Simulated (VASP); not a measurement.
# Ba2HN (P1) in VASP: a series of runs

Runs on Ba2HN. Level: PBE. Tasks: single point.

Everything below comes from runs of VASP 6.6.1. Logs are shortened: lines on timing, memory, paths and dates and some standing lists are left out, and cuts for length are marked.

## Step 1: The cell of the first run

The typed cell holds 4 atoms: a = 4.042 Å, b = 3.994 Å, c = 7.231 Å, α = 109.18°, β = 88.22°, γ = 119.54°.

## Step 2: Single point, PBE

Input file INCAR:

```
SYSTEM = Ba2HN
  PREC = Accurate
  ENCUT = 520
  EDIFF = 1E-6
  ISMEAR = -1
  SIGMA = 0.05
  LREAL = .False.
  LASPH = .True.
  NELM = 120
  ALGO = Normal
  ISIF = 2
  LWAVE = .False.
  LCHARG = .False.
  GGA = PE
  NBANDS = 21
  GGA_COMPAT = .False.
```

Input file KPOINTS:

```
regular mesh
0
Gamma
  4 5 2
  0 0 0
```

Input file POSCAR:

```
Ba2HN
1.0
    4.0408180000      0.0308220000      0.0772200000
   -1.9937160000      3.4594200000     -0.1114610000
    0.1132250000     -2.4592810000      6.7991930000
N Ba H
1 2 1
Direct
    0.5384594076      0.0283616589      0.5011051140
    0.2401186559      0.4649721636      0.7289614076
    0.7634264347      0.5427058629      0.2834628682
    0.0241690624      1.0847588223      0.9888826465
```

Potentials or basis: VASP PAW PBE potentials, release 64 (N, Ba_sv, H).

Started as:

```console
cat potpaw_PBE.64/N/POTCAR potpaw_PBE.64/Ba_sv/POTCAR potpaw_PBE.64/H/POTCAR > POTCAR
mpirun -np 1 vasp_std > vasp.out
```

OUTCAR:

```text
SYSTEM = Ba2HN
   PREC = Accurate
   ENCUT = 520
   EDIFF = 1E-6
   ISMEAR = -1
   LREAL = .False.
   LASPH = .True.
   NELM = 120
   ISIF = 2
   GGA = PE

 ion  position               nearest neighbor table
   1  0.538  0.028  0.501-   3 2.59   2 2.70   2 2.71   3 2.78   3 2.89   2 2.98
   2  0.240  0.465  0.729-   4 2.66   1 2.70   1 2.71   1 2.98   3 3.64   3 3.81   3 3.98   3 4.38
                             3 4.39   3 4.44
   3  0.763  0.543  0.283-   1 2.59   1 2.78   1 2.89   2 3.64   2 3.81   2 3.98   2 4.38   2 4.39
                             2 4.44
   4  0.024  0.085  0.989-   2 2.66

  LATTYP: Found a triclinic cell.
 ALAT       =     4.0416732962
 B/A-ratio  =     3.3927338680
 C/A-ratio  =     1.0011766857
 COS(alpha) =     0.0031105923
 COS(beta)  =     0.5122124485
 COS(gamma) =     0.7494529451

  Lattice vectors:

 A1 = (  -4.0408180000,  -0.0308220000,  -0.0772200000)
 A2 = ( -10.1885770000,   5.8570570000,  -7.0650940000)
 A3 = (  -2.0471020000,  -3.4902420000,   0.0342410000)

Analysis of symmetry for initial positions (statically):
=====================================================================
 Subroutine PRICEL returns:
 Original cell was already a primitive cell.

 Routine SETGRP: Setting up the symmetry group for a
 triclinic supercell.

 Subroutine GETGRP returns: Found  1 space group operations
 (whereof  1 operations were pure point group operations)
 out of a pool of  2 trial point group operations.

The static configuration has the point symmetry C_1 .

Analysis of symmetry for dynamics (positions and initial velocities):
=====================================================================
 Subroutine PRICEL returns:
 Original cell was already a primitive cell.

 Routine SETGRP: Setting up the symmetry group for a
 triclinic supercell.

 Subroutine GETGRP returns: Found  1 space group operations
 (whereof  1 operations were pure point group operations)
 out of a pool of  2 trial point group operations.

The dynamic configuration has the point symmetry C_1 .

 Subroutine INISYM returns: Found  1 space group operations
 (whereof  1 operations are pure point group operations),
 and found     1 'primitive' translations

----------------------------------------------------------------------------------------

                                     Primitive cell

  volume of cell :      94.7033

  direct lattice vectors                    reciprocal lattice vectors
     4.040818000  0.030822000  0.077220000     0.245473502  0.143004942  0.047637359
    -1.993716000  3.459420000 -0.111461000    -0.004218126  0.290016912  0.104969910
     0.113225000 -2.459281000  6.799193000    -0.002857048  0.003130185  0.148256050

  length of vectors
     4.041673296  3.994360247  7.231176141     0.288057236  0.308457913  0.148316611

  position of ions in fractional coordinates (direct lattice)
     0.538459408  0.028361659  0.501105114
     0.240118656  0.464972164  0.728961408
     0.763426435  0.542705863  0.283462868
     0.024169062  0.084758822  0.988882647

  ion indices of the primitive-cell ions
   primitive index   ion index
                 1           1
                 2           2
                 3           3
                 4           4

----------------------------------------------------------------------------------------

 KPOINTS: regular mesh

Automatic generation of k-mesh.
 Grid dimensions read from file:
 generate k-points for:    4    5    2

 Generating k-lattice:

  Cartesian coordinates                     Fractional coordinates (reciprocal lattice)
     0.061368375  0.035751235  0.011909340     0.250000000  0.000000000 -0.000000000
    -0.000843625  0.058003382  0.020993982     0.000000000  0.200000000 -0.000000000
    -0.001428524  0.001565093  0.074128025     0.000000000  0.000000000  0.500000000

  Length of vectors
     0.072014309  0.061691583  0.074158305

  Shift w.r.t. Gamma in fractional coordinates (k-lattice)
     0.000000000  0.000000000  0.000000000

 Subroutine IBZKPT returns following result:
 ===========================================

 Found     22 irreducible k-points:

 Following reciprocal coordinates:
            Coordinates               Weight
  0.000000  0.000000  0.000000      1.000000
  0.250000 -0.000000  0.000000      2.000000
  0.500000 -0.000000  0.000000      1.000000
 -0.000000  0.200000  0.000000      2.000000
  0.250000  0.200000 -0.000000      2.000000
  0.500000  0.200000  0.000000      2.000000
[... 14 lines left out ...]
  0.500000  0.400000  0.500000      2.000000
 -0.250000  0.400000  0.500000      2.000000
   k-points           NKPTS =     22   k-points in BZ     NKDIM =     22   number of bands    NBANDS=     21
   number of dos      NEDOS =    301   number of ions     NIONS =      4
   total plane-waves  NPLWV =  48600
   dimension x,y,z NGX =    30 NGY =   30 NGZ =   54
   dimension x,y,z NGXF=    60 NGYF=   60 NGZF=  108
   ions per type =               1   2   1
   NGX,Y,Z   is equivalent  to a cutoff of  12.34, 12.49, 12.41 a.u.
   NGXF,Y,Z  is equivalent  to a cutoff of  24.68, 24.97, 24.83 a.u.
 SYSTEM =  Ba2HN
   PREC   = accura    normal or accurate (medium, high low for compatibility)
   ISTART =      0    job   : 0-new  1-cont  2-samecut
   ICHARG =      2    charge: 1-file 2-atom 10-const
   ISPIN  =      1    spin polarized calculation?
   LNONCOLLINEAR =      F non collinear calculations
   LSORBIT =      F    spin-orbit coupling
   LASPH  =      T    aspherical Exc in radial PAW
   ENCUT  =  520.0 eV  38.22 Ry    6.18 a.u.   7.51  7.43 13.45*2*pi/ulx,y,z
   NELM   =    120;   NELMIN=  2; NELMDL= -5     # of ELM steps
   EDIFF  = 0.1E-05   stopping-criterion for ELM
   LREAL  =      F    real-space projection
   EDIFFG = 0.1E-04   stopping-criterion for IOM
   NSW    =      0    number of steps for IOM
   IBRION =     -1    ionic relax: 0-MD 1-quasi-New 2-CG
   NFREE  =      0    steps in history (QN), initial steepest desc. (CG)
   ISIF   =      2    stress and relaxation
   ISYM   =      2    0-nonsym 1-usesym 2-fastsym
   POTIM  = 0.5000    time-step for ionic-motion
   TEBEG  =    0.0;   TEEND  =   0.0 temperature during run
   PSTRESS=    0.0 pullay stress
   NELECT =      26.0000    total number of electrons
   NUPDOWN=      -1.0000    fix difference up-down
   EMIN   =  10.00;   EMAX   =-10.00  energy-range for DOS
   EFERMI =   0.00;   METHOD = LEGACY
   ISMEAR =    -1;   SIGMA  =   0.05  broadening in eV -4-tet -1-fermi 0-gaus
   EFERMI_NEDOS =   21; number of points for ismear=-14 and -15
   IALGO  =     38    algorithm
   IMIX   =      4    mixing-type and parameters
     AMIX     =   0.40;   BMIX     =  1.00
     AMIX_MAG =   1.60;   BMIX_MAG =  1.00
  volume/ion in A,a.u.               =      23.68       159.77
  Fermi-wavevector in a.u.,A,eV,Ry     =   1.064006  2.010681 15.403287  1.132110
  Thomas-Fermi vector in A             =   2.199510
   LORBIT       =      0    0 simple, 1 ext, 2 COOP (PROOUT), +10 PAW based schemes
   GGA     = PE    functional components
   LHFCALC =     F    Hartree Fock is set to
   AEXX    =    0.0000 exact exchange contribution
   IVDW    =     0    specifies the selected vdW correction
   LEPSILON=     F    determine dielectric tensor
   LRPA    =     F    only Hartree local field effects (RPA)
 non-spin polarized calculation
  energy-cutoff  :      520.00
  volume of cell :       94.70
 maximum number of plane-waves:      2566
   NGX = 15   NGY = 15   NGZ = 27

 number of electron      26.0000000 magnetization

 Free energy of the ion-electron system (eV)
  ---------------------------------------------------
  ext. energy  EPLUGINS =         0.00000000
  ---------------------------------------------------
  free energy    TOTEN  =       -17.26095628 eV

  energy without entropy =      -17.26095021  energy(sigma->0) =      -17.26095324

 E-fermi :   2.7302     XC(G=0):  -8.8533

 val. band max:        2.1932066975   @ k =   0.5000   0.4000  -0.0000
 cond. band min:       3.2040189981   @ k =   0.5000  -0.0000   0.5000
 fundamental gap:      1.0108123007
 Fermi energy:         2.7301770758

 k-point     1 :       0.0000    0.0000    0.0000
  band No.  band energies     occupation
      1     -24.8812      2.00000
      2     -24.6920      2.00000
      3     -11.4424      2.00000
      4      -9.7506      2.00000
      5      -9.6099      2.00000
      6      -9.5812      2.00000
[... 13 lines left out ...]
     20       7.2893      0.00000
     21       7.5409      0.00000

 k-point     2 :       0.2500   -0.0000    0.0000
  band No.  band energies     occupation
      1     -24.8047      2.00000
      2     -24.6657      2.00000
      3     -11.3045      2.00000
      4     -10.3159      2.00000
      5     -10.0768      2.00000
      6      -9.7882      2.00000
[... 13 lines left out ...]
     20       7.9827      0.00000
     21       8.1593      0.00000

 k-point     3 :       0.5000   -0.0000    0.0000
  band No.  band energies     occupation
      1     -24.7082      2.00000
      2     -24.6573      2.00000
      3     -11.4245      2.00000
      4     -10.6336      2.00000
      5     -10.1518      2.00000
      6      -9.8959      2.00000
[... 13 lines left out ...]
     20       8.4980      0.00000
     21       9.6152      0.00000

 k-point     4 :      -0.0000    0.2000    0.0000
  band No.  band energies     occupation
      1     -24.8213      2.00000
      2     -24.6768      2.00000
      3     -11.3144      2.00000
      4     -10.1983      2.00000
      5      -9.9293      2.00000
      6      -9.7730      2.00000
[... 13 lines left out ...]
     20       7.1226      0.00000
     21       8.2366      0.00000

 k-point     5 :       0.2500    0.2000   -0.0000
  band No.  band energies     occupation
      1     -24.7209      2.00000
      2     -24.6593      2.00000
      3     -11.3198      2.00000
      4     -10.5268      2.00000
      5     -10.2112      2.00000
      6      -9.9648      2.00000
[... 13 lines left out ...]
     20       8.5673      0.00000
     21       9.0625      0.00000

 k-point     6 :       0.5000    0.2000    0.0000
  band No.  band energies     occupation
      1     -24.7209      2.00000
      2     -24.6382      2.00000
      3     -11.3418      2.00000
      4     -10.5449      2.00000
      5     -10.3273      2.00000
      6     -10.0542      2.00000
[... 13 lines left out ...]
     20       8.4245      0.00000
     21       8.7887      0.00000

 k-point     7 :      -0.2500    0.2000   -0.0000
  band No.  band energies     occupation
      1     -24.8160      2.00000
      2     -24.6616      2.00000
      3     -11.3036      2.00000
      4     -10.2743      2.00000
      5     -10.0074      2.00000
      6      -9.8638      2.00000
[... 13 lines left out ...]
     20       7.7108      0.00000
     21       8.3202      0.00000
[... 243 lines left out ...]
      1     -24.7978      2.00000
      2     -24.6807      2.00000
      3     -11.2665      2.00000
      4     -10.2672      2.00000
      5      -9.9795      2.00000
      6      -9.8202      2.00000
[... 13 lines left out ...]
     20       8.0011      0.00000
     21       8.2201      0.00000

 k-point    19 :       0.0000    0.4000    0.5000
  band No.  band energies     occupation
      1     -24.7155      2.00000
      2     -24.6581      2.00000
      3     -11.4065      2.00000
      4     -10.5928      2.00000
      5     -10.0986      2.00000
      6      -9.9283      2.00000
[... 13 lines left out ...]
     20       8.3528      0.00000
     21       9.0383      0.00000

 k-point    20 :       0.2500    0.4000    0.5000
  band No.  band energies     occupation
      1     -24.6856      2.00000
      2     -24.6452      2.00000
      3     -11.3392      2.00000
      4     -10.5340      2.00000
      5     -10.4283      2.00000
      6     -10.1074      2.00000
[... 13 lines left out ...]
     20       8.5284      0.00000
     21       9.0276      0.00000

 k-point    21 :       0.5000    0.4000    0.5000
  band No.  band energies     occupation
      1     -24.7225      2.00000
      2     -24.6265      2.00000
      3     -11.4881      2.00000
      4     -10.6565      2.00000
      5     -10.1755      2.00000
      6     -10.0735      2.00000
[... 13 lines left out ...]
     20       8.7820      0.00000
     21       9.1941      0.00000

 k-point    22 :      -0.2500    0.4000    0.5000
  band No.  band energies     occupation
      1     -24.7487      2.00000
      2     -24.6432      2.00000
      3     -11.3645      2.00000
      4     -10.5714      2.00000
      5     -10.1544      2.00000
      6      -9.9437      2.00000
[... 13 lines left out ...]
     20       8.4460      0.00000
     21       9.0652      0.00000

------------------------ aborting loop because EDIFF is reached ----------------------------------------

  FORCE on cell =-STRESS in cart. coord.  units (eV):
  Direction    XX          YY          ZZ          XY          YZ          ZX
  --------------------------------------------------------------------------------------
  -------------------------------------------------------------------------------------
  Total        0.8631870      1.4758113      1.7516533     -0.3306866      0.7750008     -1.0195752
  in kB       14.6032781     24.9675719     29.6342289     -5.5945095     13.1113560    -17.2490327
  external PRESSURE =      23.0683596 kB  Pullay stress =       0.0000000 kB

 VOLUME and BASIS-vectors are now :
 -----------------------------------------------------------------------------
  energy-cutoff  :      520.00
  volume of cell :       94.70
      direct lattice vectors                 reciprocal lattice vectors
     4.040818000  0.030822000  0.077220000     0.245473502  0.143004942  0.047637359
    -1.993716000  3.459420000 -0.111461000    -0.004218126  0.290016912  0.104969910
     0.113225000 -2.459281000  6.799193000    -0.002857048  0.003130185  0.148256050

 POSITION                                       TOTAL-FORCE (eV/Angst)
 -----------------------------------------------------------------------------------
      2.17601     -1.11765      3.44553        -0.273680      0.286954      0.058784
      0.12579     -0.17679      4.92307        -0.091930      0.341854     -0.022525
      2.03496      1.20386      1.92578         0.225298     -0.374500     -0.184105
      0.04064     -2.13798      6.71602         0.140312     -0.254308      0.147847
 -----------------------------------------------------------------------------------
    total drift:                               -0.000201      0.000005      0.000003

  FREE ENERGIE OF THE ION-ELECTRON SYSTEM (eV)
  ---------------------------------------------------
  free  energy   TOTEN  =       -17.2609562766 eV

  energy  without entropy=      -17.2609502098  energy(sigma->0) =      -17.26095324
```

Wall time 45 s (1 thread of Intel Xeon 8481C, shared host); peak memory 0.23 GiB.

Results:

```yaml
Free_energy: -17.2610 eV
Pressure: 2.3 GPa
Largest_force: 0.474 eV/Å
Band_gap_on_the_k_mesh: 1.01 eV (least direct gap 1.20 eV)
```

Forces on the atoms (eV/Å):
```
N   -0.274  0.287  0.059
Ba  -0.092  0.342 -0.023
Ba   0.225 -0.374 -0.184
H    0.140 -0.254  0.148
```

Caveat: the k points lie up to 0.47 Å⁻¹ apart; spin-orbit coupling is left out, which moves the levels of the heavy elements. A k mesh can miss the band edges.

## Step 3: Single point, PBE

Input file INCAR:

```
SYSTEM = Ba2HN
ALGO = Normal
EDIFF = 1E-6
ENCUT = 520
GGA = PE
GGA_COMPAT = .False.
ISIF = 2
ISMEAR = -1
LASPH = .True.
LCHARG = .True.
LELF = .True.
LREAL = .False.
LVHAR = .True.
LWAVE = .False.
NBANDS = 21
NELM = 120
PREC = Accurate
SIGMA = 0.05
```

Input file KPOINTS:

```
k-points
0
Gamma
  4 5 2
  0 0 0
```

Input file POSCAR:

```
Ba2HN
1.0
    4.0408180000      0.0308220000      0.0772200000
   -1.9937160000      3.4594200000     -0.1114610000
    0.1132250000     -2.4592810000      6.7991930000
N Ba H
1 2 1
Direct
    0.5329234904      0.0212060623      0.5024246697
    0.2405684985      0.4670918041      0.7294491891
    0.7635972582      0.5415079900      0.2828315128
    0.0165489621      1.0586319403      0.9901001875
```

Potentials or basis: VASP PAW PBE potentials, release 64 (N, Ba_sv, H).

Started as:

```console
cat potpaw_PBE.64/N/POTCAR potpaw_PBE.64/Ba_sv/POTCAR potpaw_PBE.64/H/POTCAR > POTCAR
mpirun -np 1 vasp_std > vasp.out
```

Run time: 59 s. Hardware: 1 thread of Intel Xeon 8481C, shared host; peak memory 0.23 GiB.

Results (log left out):

- Free energy: -17.2841 eV
- Pressure: 2.1 GPa
- Largest force: 0.433 eV/Å
- Band gap on the k mesh: 0.98 eV (least direct gap 1.18 eV)

Forces on the atoms (eV/Å):
```
N   -0.237  0.231  0.029
Ba  -0.101  0.279 -0.009
Ba   0.221 -0.345 -0.141
H    0.116 -0.165  0.121
```

Stress tensor (GPa, compression positive):
```
 1.51 -0.58 -1.69
-0.58  2.16  1.61
-1.69  1.61  2.62
```

Levels at points of the mesh, in eV from the valence-band top:
```
           k point  band 10  band 11  band 12  band 13  band 14  band 15  band 16  band 17
(0.00, 0.00, 0.00)    -3.03    -1.59    -0.77    -0.66     3.00     3.18     3.41     3.57
(0.50, 0.00, 0.00)    -2.70    -0.94    -0.33    -0.09     1.33     2.42     3.29     4.27
(0.00, 0.00, 0.50)    -3.12    -0.98    -0.72    -0.61     1.60     3.28     3.55     3.75
(0.50, 0.00, 0.50)    -2.53    -1.35    -0.54    -0.31     0.98     2.42     4.00     4.75
```

Caveat: the k points lie up to 0.47 Å⁻¹ apart; spin-orbit coupling is left out, which moves the levels of the heavy elements.
